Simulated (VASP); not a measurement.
# MgSe in VASP: a series of runs

MgSe is run at these levels: PBE+D3(BJ); tasks: single point.

All numbers are computed with VASP 6.6.1; they aren't measurements. Logs are shortened: lines on timing, memory, paths and dates and some standing lists are left out, and cuts for length are marked.

## 1. The cell of the first run

The cell holds a slab with vacuum, 2 atoms: a = 3.973 Å, b = 3.973 Å, c = 28.000 Å, α = 90.00°, β = 90.00°, γ = 120.00°.

## 2. Single point, PBE+D3(BJ)

INCAR

```
SYSTEM = MgSe
ALGO = Normal
DIPOL = 0.5 0.5 0.500
EDIFF = 1E-6
ENCUT = 520
GGA = PE
GGA_COMPAT = .False.
IDIPOL = 3
ISIF = 2
ISMEAR = 0
IVDW = 12
LASPH = .True.
LCHARG = .True.
LDIPOL = .True.
LELF = .True.
LREAL = .False.
LVACPOTAV = .True.
LVHAR = .True.
LWAVE = .False.
NBANDS = 11
NELM = 120
NELMDL = -8
PREC = Accurate
SIGMA = 0.02
```

KPOINTS

```
k-points
0
Gamma
  6 6 1
  0 0 0
```

POSCAR

```
MgSe
1.0
    3.9730000000      0.0000000000      0.0000000000
   -1.9865000000      3.4407189292      0.0000000000
    0.0000000000      0.0000000000     28.0000000000
Mg Se
1 1
Direct
    0.3333333333      0.6666666667      0.5051071429
    0.6666666667      0.3333333333      0.4948928571
```

Potentials or basis: VASP PAW PBE potentials, release 64 (Mg, Se).

Started as:

```console
$ cat potpaw_PBE.64/Mg/POTCAR potpaw_PBE.64/Se/POTCAR > POTCAR
$ mpirun -np 1 vasp_std > vasp.out
```

OUTCAR:

```text
SYSTEM = MgSe
   EDIFF = 1E-6
   ENCUT = 520
   GGA = PE
   ISIF = 2
   ISMEAR = 0
   IVDW = 12
   LASPH = .True.
   LREAL = .False.
   NELM = 120
   NELMDL = -8
   PREC = Accurate
 IVDW          = 12

 ion  position               nearest neighbor table
   1  0.333  0.667  0.505-   2 2.31   2 2.31   2 2.31
   2  0.667  0.333  0.495-   1 2.31   1 2.31   1 2.31

  LATTYP: Found a hexagonal cell.
 ALAT       =     3.9730000000
 C/A-ratio  =     7.0475711050

  Lattice vectors:

 A1 = (   3.9730000000,   0.0000000000,   0.0000000000)
 A2 = (  -1.9865000000,   3.4407189292,   0.0000000000)
 A3 = (   0.0000000000,   0.0000000000,  28.0000000000)

Analysis of symmetry for initial positions (statically):
=====================================================================
 Subroutine PRICEL returns:
 Original cell was already a primitive cell.

 Routine SETGRP: Setting up the symmetry group for a
 hexagonal supercell.

 Subroutine GETGRP returns: Found  6 space group operations
 (whereof  6 operations were pure point group operations)
 out of a pool of 24 trial point group operations.

The static configuration has the point symmetry C_3v.

Analysis of symmetry for dynamics (positions and initial velocities):
=====================================================================
 Subroutine PRICEL returns:
 Original cell was already a primitive cell.

 Routine SETGRP: Setting up the symmetry group for a
 hexagonal supercell.

 Subroutine GETGRP returns: Found  6 space group operations
 (whereof  6 operations were pure point group operations)
 out of a pool of 24 trial point group operations.

The dynamic configuration has the point symmetry C_3v.

 Subroutine INISYM returns: Found  6 space group operations
 (whereof  6 operations are pure point group operations),
 and found     1 'primitive' translations

----------------------------------------------------------------------------------------

                                     Primitive cell

  volume of cell :     382.7593

  direct lattice vectors                    reciprocal lattice vectors
     3.973000000  0.000000000  0.000000000     0.251698968  0.145318467  0.000000000
    -1.986500000  3.440718929  0.000000000     0.000000000  0.290636934  0.000000000
     0.000000000  0.000000000 28.000000000     0.000000000  0.000000000  0.035714286

  length of vectors
     3.973000000  3.973000000 28.000000000     0.290636934  0.290636934  0.035714286

  position of ions in fractional coordinates (direct lattice)
     0.333333333  0.666666667  0.505107143
     0.666666667  0.333333333  0.494892857

  ion indices of the primitive-cell ions
   primitive index   ion index
                 1           1
                 2           2

----------------------------------------------------------------------------------------

 KPOINTS: k-points

Automatic generation of k-mesh.
 Grid dimensions read from file:
 generate k-points for:    6    6    1

 Generating k-lattice:

  Cartesian coordinates                     Fractional coordinates (reciprocal lattice)
     0.041949828  0.024219744  0.000000000     0.166666667 -0.000000000  0.000000000
     0.000000000  0.048439489  0.000000000     0.000000000  0.166666667  0.000000000
     0.000000000  0.000000000  0.035714286     0.000000000  0.000000000  1.000000000

  Length of vectors
     0.048439489  0.048439489  0.035714286

  Shift w.r.t. Gamma in fractional coordinates (k-lattice)
     0.000000000  0.000000000  0.000000000

 Subroutine IBZKPT returns following result:
 ===========================================

 Found      7 irreducible k-points:

 Following reciprocal coordinates:
            Coordinates               Weight
  0.000000  0.000000  0.000000      1.000000
  0.166667  0.000000  0.000000      6.000000
  0.333333  0.000000  0.000000      6.000000
  0.500000  0.000000  0.000000      3.000000
  0.166667  0.166667  0.000000      6.000000
  0.333333  0.166667  0.000000     12.000000
  0.333333  0.333333  0.000000      2.000000
   k-points           NKPTS =      7   k-points in BZ     NKDIM =      7   number of bands    NBANDS=     11
   number of dos      NEDOS =    301   number of ions     NIONS =      2
   total plane-waves  NPLWV = 189000
   dimension x,y,z NGX =    30 NGY =   30 NGZ =  210
   dimension x,y,z NGXF=    60 NGYF=   60 NGZF=  420
   ions per type =               1   1
   NGX,Y,Z   is equivalent  to a cutoff of  12.55, 12.55, 12.47 a.u.
   NGXF,Y,Z  is equivalent  to a cutoff of  25.11, 25.11, 24.94 a.u.
 SYSTEM =  MgSe
   PREC   = accura    normal or accurate (medium, high low for compatibility)
   ISTART =      0    job   : 0-new  1-cont  2-samecut
   ICHARG =      2    charge: 1-file 2-atom 10-const
   ISPIN  =      1    spin polarized calculation?
   LNONCOLLINEAR =      F non collinear calculations
   LSORBIT =      F    spin-orbit coupling
   LASPH  =      T    aspherical Exc in radial PAW
[... 42 lines left out ...]

 number of electron       8.0000001 magnetization

 dipolmoment           0.000000      0.000000     -0.084599 electrons x Angstroem

 Free energy of the ion-electron system (eV)
  ---------------------------------------------------
  ext. energy  EPLUGINS =         0.00000000
  ---------------------------------------------------
  free energy    TOTEN  =        -6.42780823 eV

  energy without entropy =       -6.42780823  energy(sigma->0) =       -6.42780823

 E-fermi :  -4.7798     XC(G=0):  -1.4651

 val. band max:       -4.9147700989   @ k =   0.3333   0.3333   0.0000
 cond. band min:      -1.4313229588   @ k =   0.0000   0.0000   0.0000
 fundamental gap:      3.4834471401
 Fermi energy:        -4.7798164150

 k-point     1 :       0.0000    0.0000    0.0000
  band No.  band energies     occupation
      1     -16.3796      2.00000
      2      -6.1104      2.00000
      3      -5.0747      2.00000
      4      -5.0747      2.00000
      5      -1.4313      0.00000
      6       0.1871      0.00000
      7       0.5910      0.00000
      8       1.1803      0.00000
      9       1.2730      0.00000
     10       1.7580      0.00000
     11       2.2573      0.00000

 k-point     2 :       0.1667    0.0000    0.0000
  band No.  band energies     occupation
      1     -16.2438      2.00000
      2      -6.1062      2.00000
      3      -5.8619      2.00000
      4      -5.2559      2.00000
      5      -0.8250      0.00000
      6       0.6323      0.00000
      7       0.9546      0.00000
      8       1.4560      0.00000
      9       1.6316      0.00000
     10       2.0445      0.00000
     11       2.3884      0.00000

 k-point     3 :       0.3333    0.0000    0.0000
  band No.  band energies     occupation
      1     -15.9433      2.00000
      2      -7.4734      2.00000
      3      -5.5728      2.00000
      4      -5.3905      2.00000
      5      -0.1723      0.00000
      6       0.5484      0.00000
      7       1.5380      0.00000
      8       1.8884      0.00000
      9       2.2805      0.00000
     10       2.8967      0.00000
     11       3.0016      0.00000

 k-point     4 :       0.5000    0.0000    0.0000
  band No.  band energies     occupation
      1     -15.7747      2.00000
      2      -8.0571      2.00000
      3      -5.7139      2.00000
      4      -5.0699      2.00000
      5      -0.1975      0.00000
      6       0.0263      0.00000
      7       2.5524      0.00000
      8       2.8476      0.00000
      9       3.5935      0.00000
     10       3.6319      0.00000
     11       3.8734      0.00000

 k-point     5 :       0.1667    0.1667    0.0000
  band No.  band energies     occupation
      1     -16.0232      2.00000
      2      -7.0225      2.00000
      3      -5.7476      2.00000
      4      -5.5302      2.00000
      5      -0.1586      0.00000
      6       1.2657      0.00000
      7       1.4490      0.00000
      8       1.8809      0.00000
      9       1.9178      0.00000
     10       2.4695      0.00000
     11       2.7011      0.00000

 k-point     6 :       0.3333    0.1667    0.0000
  band No.  band energies     occupation
      1     -15.7781      2.00000
      2      -7.7648      2.00000
      3      -6.2801      2.00000
      4      -5.0822      2.00000
      5       0.0602      0.00000
      6       1.1021      0.00000
      7       2.2266      0.00000
      8       2.7323      0.00000
      9       2.9247      0.00000
     10       3.3449      0.00000
     11       3.8601      0.00000

 k-point     7 :       0.3333    0.3333    0.0000
  band No.  band energies     occupation
      1     -15.6929      2.00000
      2      -7.5045      2.00000
      3      -7.1163      2.00000
      4      -4.9148      2.00000
      5       0.2775      0.00000
      6       1.4831      0.00000
      7       2.8260      0.00000
      8       3.2091      0.00000
      9       3.2231      0.00000
     10       4.4101      0.00000
     11       4.5037      0.00000

------------------------ aborting loop because EDIFF is reached ----------------------------------------

 Edisp (eV)   -0.29015

 E8    (eV) :    -0.1329

  FORCE on cell =-STRESS in cart. coord.  units (eV):
  Direction    XX          YY          ZZ          XY          YZ          ZX
  --------------------------------------------------------------------------------------
  -------------------------------------------------------------------------------------
  Total       5.61608     5.61608     0.08433    -0.00000    -0.00000     0.00000
  in kB      23.50813    23.50813     0.35300    -0.00000    -0.00000     0.00000
  external pressure =       15.79 kB  Pullay stress =        0.00 kB

 VOLUME and BASIS-vectors are now :
 -----------------------------------------------------------------------------
  energy-cutoff  :      520.00
  volume of cell :      382.76
      direct lattice vectors                 reciprocal lattice vectors
     3.973000000  0.000000000  0.000000000     0.251698968  0.145318467  0.000000000
    -1.986500000  3.440718929  0.000000000     0.000000000  0.290636934  0.000000000
     0.000000000  0.000000000 28.000000000     0.000000000  0.000000000  0.035714286

 POSITION                                       TOTAL-FORCE (eV/Angst)
 -----------------------------------------------------------------------------------
     -0.00000      2.29381     14.14300         0.000000      0.000000      0.295281
      1.98650      1.14691     13.85700        -0.000000      0.000000     -0.295281
 -----------------------------------------------------------------------------------
    total drift:                                0.000000      0.000000     -0.000065

  FREE ENERGIE OF THE ION-ELECTRON SYSTEM (eV)
  ---------------------------------------------------
  free  energy   TOTEN  =        -6.7179532544 eV

  energy  without entropy=       -6.7179532544  energy(sigma->0) =       -6.71795325

 vacuum level on the upper side and lower side of the slab         0.292         1.412
```

Wall time 1.7 min (1 thread of Intel Xeon 8481C, shared host); peak memory 0.46 GiB.

What came out:

```yaml
Free_energy: -6.7180 eV
Largest_force: 0.295 eV/Å
Band_gap_on_the_k_mesh: 3.48 eV (least direct gap 3.64 eV)
Dispersion_energy_per_atom: -0.145 eV
```

Forces in eV/Å, atoms in the order of the input:
```
Mg   0.000  0.000  0.295
Se   0.000  0.000 -0.295
```

## 3. Single point, PBE+D3(BJ)

This run uses another cell than the first one.

INCAR

```
SYSTEM = MgSe
PREC = Accurate
ENCUT = 520
EDIFF = 1E-6
ISMEAR = 0
SIGMA = 0.02
LREAL = .FALSE.
LASPH = .TRUE.
NELM = 120
ALGO = Normal
ISIF = 2
LWAVE = .FALSE.
LCHARG = .FALSE.
LDIPOL = .TRUE.
IDIPOL = 3
DIPOL = 0.5 0.5 0.500
GGA = PE
IVDW = 12
NBANDS = 11
GGA_COMPAT = .FALSE.
NELMDL = -8
```

KPOINTS

```
regular mesh
0
G
  6 6 1
  0 0 0
```

POSCAR

```
MgSe
1.0
    4.4140000000      0.0000000000      0.0000000000
   -2.2070000000      3.8226361323      0.0000000000
    0.0000000000      0.0000000000     28.0000000000
Mg Se
1 1
Direct
    0.3333333333      0.6666666667      0.5153035714
    0.6666666667      0.3333333333      0.4846964286
```

Potentials or basis: VASP PAW PBE potentials, release 64 (Mg, Se).

Started as:

```console
$ cat potpaw_PBE.64/Mg/POTCAR potpaw_PBE.64/Se/POTCAR > POTCAR
$ mpirun -np 1 vasp_std > vasp.out
```

It took 1.9 min on 1 thread of Intel Xeon 8481C, shared host; peak memory 0.58 GiB.

The run converged. Its results:

- Free energy: -6.6147 eV
- Largest force: 1.330 eV/Å
- Band gap on the k mesh: 2.06 eV
- Dispersion energy per atom: -0.110 eV

Forces on the atoms (eV/Å):
```
Mg   0.000  0.000 -1.330
Se   0.000  0.000  1.330
```

Levels at points of the mesh, in eV from the valence-band top:
| k point | band 1 | band 2 | band 3 | band 4 | band 5 | band 6 | band 7 | band 8 | band 9 |
| --- | --- | --- | --- | --- | --- | --- | --- | --- | --- |
| (0.00, 0.00, 0.00) | -10.78 | -1.17 | 0.00 | 0.00 | 2.06 | 3.74 | 4.31 | 4.96 | 5.89 |
| (0.50, 0.00, 0.00) | -10.51 | -2.28 | -0.48 | -0.25 | 3.02 | 4.15 | 5.72 | 6.50 | 6.79 |

## 4. Single point, PBE+D3(BJ)

This run uses another cell than the first one.

INCAR

```
PREC = Accurate
ENCUT = 520
EDIFF = 1E-6
ISMEAR = 0
SIGMA = 0.02
LREAL = F
LASPH = T
NELM = 120
ALGO = Normal
ISIF = 2
LWAVE = F
LCHARG = T
LDIPOL = T
IDIPOL = 3
DIPOL = 0.5 0.5 0.500
GGA = PE
IVDW = 12
LELF = T
LVHAR = T
LVACPOTAV = T
NBANDS = 11
GGA_COMPAT = F
NELMDL = -8
```

KPOINTS

```
regular mesh
0
Gamma
  6 6 1
```

POSCAR

```
MgSe
1.0
    4.4140000000      0.0000000000      0.0000000000
   -2.2070000000      3.8226361323      0.0000000000
    0.0000000000      0.0000000000     28.0000000000
Mg Se
1 1
Direct
    0.3333333333      0.6666666667      0.5101964286
    0.6666666667      0.3333333333      0.4898035714
```

Started as:

```console
$ cat potpaw_PBE.64/Mg/POTCAR potpaw_PBE.64/Se/POTCAR > POTCAR
$ mpirun -np 1 vasp_std > vasp.out
```

Wall time 1.9 min (1 thread of Intel Xeon 8481C, shared host); peak memory 0.58 GiB.

The run converged. Its results:

| Item | Value |
| --- | --- |
| Free energy | -6.8999 eV |
| Largest force | 0.694 eV/Å |
| Band gap on the k mesh | 2.36 eV (least direct gap 2.59 eV) |
| Dispersion energy per atom | -0.111 eV |

Forces on the atoms (eV/Å):
```
Mg   0.000  0.000 -0.694
Se   0.000  0.000  0.694
```

Levels at points of the mesh, in eV from the valence-band top:
```
           k point  band 1  band 2  band 3  band 4  band 5  band 6  band 7  band 8
(0.00, 0.00, 0.00)  -10.88   -0.90   -0.23   -0.23    2.36    4.20    4.73    5.50
(0.50, 0.00, 0.00)  -10.59   -2.48   -0.71   -0.11    3.62    4.35    6.32    6.98
```

## 5. Single point, PBE+D3(BJ)

This run uses another cell than the first one.

INCAR

```
ALGO = Normal
DIPOL = 0.5 0.5 0.500
EDIFF = 1E-6
ENCUT = 520
GGA = PE
GGA_COMPAT = False
IDIPOL = 3
ISIF = 2
ISMEAR = 0
IVDW = 12
LASPH = True
LCHARG = True
LDIPOL = True
LELF = True
LREAL = False
LVACPOTAV = True
LVHAR = True
LWAVE = False
NBANDS = 11
NELM = 120
NELMDL = -8
PREC = Accurate
SIGMA = 0.02
```

KPOINTS

```
k-points
0
Gamma
  6 6 1
```

POSCAR

```
MgSe
1.0
    4.1940000000      0.0000000000      0.0000000000
   -2.0970000000      3.6321105435      0.0000000000
    0.0000000000      0.0000000000     28.0000000000
Mg Se
1 1
Direct
    0.3333333333      0.6666666667      0.5051071429
    0.6666666667      0.3333333333      0.4948928571
```

Started as:

```console
$ cat potpaw_PBE.64/Mg/POTCAR potpaw_PBE.64/Se/POTCAR > POTCAR
$ mpirun -np 1 vasp_std > vasp.out
```

Wall time 93 s (1 thread of Intel Xeon 8481C, shared host); peak memory 0.49 GiB.

The run converged. Its results:

| Property | Result |
| --- | --- |
| Free energy | -7.0746 eV |
| Largest force | 0.076 eV/Å |
| Band gap on the k mesh | 2.99 eV (least direct gap 3.34 eV) |
| Dispersion energy per atom | -0.127 eV |

Forces in eV/Å, atoms in the order of the input:
```
Mg   0.000  0.000 -0.076
Se   0.000  0.000  0.076
```

Levels at points of the mesh, in eV from the valence-band top:
| k point | band 1 | band 2 | band 3 | band 4 | band 5 | band 6 | band 7 | band 8 |
| --- | --- | --- | --- | --- | --- | --- | --- | --- |
| (0.00, 0.00, 0.00) | -11.21 | -0.97 | -0.35 | -0.35 | 2.99 | 4.87 | 5.41 | 5.89 |
| (0.50, 0.00, 0.00) | -10.79 | -2.90 | -0.90 | -0.12 | 4.35 | 4.66 | 7.16 | 7.38 |

## 6. Single point, PBE+D3(BJ)

This run uses another cell than the first one.

INCAR

```
SYSTEM = MgSe
PREC = Accurate
ENCUT = 520
EDIFF = 1E-6
ISMEAR = 0
SIGMA = 0.02
LREAL = .FALSE.
LASPH = .TRUE.
NELM = 120
ALGO = Normal
ISIF = 2
LWAVE = .FALSE.
LCHARG = .FALSE.
LDIPOL = .TRUE.
IDIPOL = 3
DIPOL = 0.5 0.5 0.500
GGA = PE
IVDW = 12
NBANDS = 11
GGA_COMPAT = .FALSE.
NELMDL = -8
```

KPOINTS

```
Automatic mesh
0
G
  6 6 1
  0 0 0
```

POSCAR

```
MgSe
1.0
    4.3040000000      0.0000000000      0.0000000000
   -2.1520000000      3.7273733379      0.0000000000
    0.0000000000      0.0000000000     28.0000000000
Mg Se
1 1
Direct
    0.3333333333      0.6666666667      0.5076607143
    0.6666666667      0.3333333333      0.4923392857
```

Potentials or basis: VASP PAW PBE potentials, release 64 (Mg, Se).

Started as:

```console
$ cat potpaw_PBE.64/Mg/POTCAR potpaw_PBE.64/Se/POTCAR > POTCAR
$ mpirun -np 1 vasp_std > vasp.out
```

Wall time 3.4 min (1 thread of Intel Xeon 8481C, shared host); peak memory 0.48 GiB.

It converged, with:

```
Free energy                : -7.0542 eV
Largest force              : 0.350 eV/Å
Band gap on the k mesh     : 2.65 eV (least direct gap 2.96 eV)
Dispersion energy per atom : -0.119 eV
```

Forces on the atoms (eV/Å):
```
Mg   0.000  0.000 -0.350
Se   0.000  0.000  0.350
```

Levels at points of the mesh, in eV from the valence-band top:
| k point | band 1 | band 2 | band 3 | band 4 | band 5 | band 6 | band 7 | band 8 | band 9 |
| --- | --- | --- | --- | --- | --- | --- | --- | --- | --- |
| (0.00, 0.00, 0.00) | -11.05 | -0.92 | -0.31 | -0.31 | 2.65 | 4.51 | 5.14 | 5.80 | 6.03 |
| (0.50, 0.00, 0.00) | -10.70 | -2.70 | -0.82 | -0.11 | 4.00 | 4.50 | 6.72 | 7.23 | 7.75 |

## 7. Summary

| cell | gap on the mesh (eV) | largest force (eV/Å) |
| --- | --- | --- |
| a = 3.973, b = 3.973, c = 28.000 Å, angles 90.0, 90.0, 120.0°, 2 atoms, atomic positions A | 3.48 | 0.30 |
| a = 4.414, b = 4.414, c = 28.000 Å, angles 90.0, 90.0, 120.0°, 2 atoms, atomic positions B | 2.06 | 1.33 |
| a = 4.414, b = 4.414, c = 28.000 Å, angles 90.0, 90.0, 120.0°, 2 atoms, atomic positions C | 2.36 | 0.69 |
| a = 4.194, b = 4.194, c = 28.000 Å, angles 90.0, 90.0, 120.0°, 2 atoms, atomic positions A | 2.99 | 0.08 |
| a = 4.304, b = 4.304, c = 28.000 Å, angles 90.0, 90.0, 120.0°, 2 atoms, atomic positions D | 2.65 | 0.35 |

Alike in all rows: task single point; level PBE+D3(BJ); potentials or basis VASP PAW PBE potentials, release 64 (Mg, Se); no spin polarisation; k mesh 6 × 6 × 1; cutoff (eV) 520; smearing gaussian 0.02 eV.

Absolute energies hang on the potentials; compare differences alone.
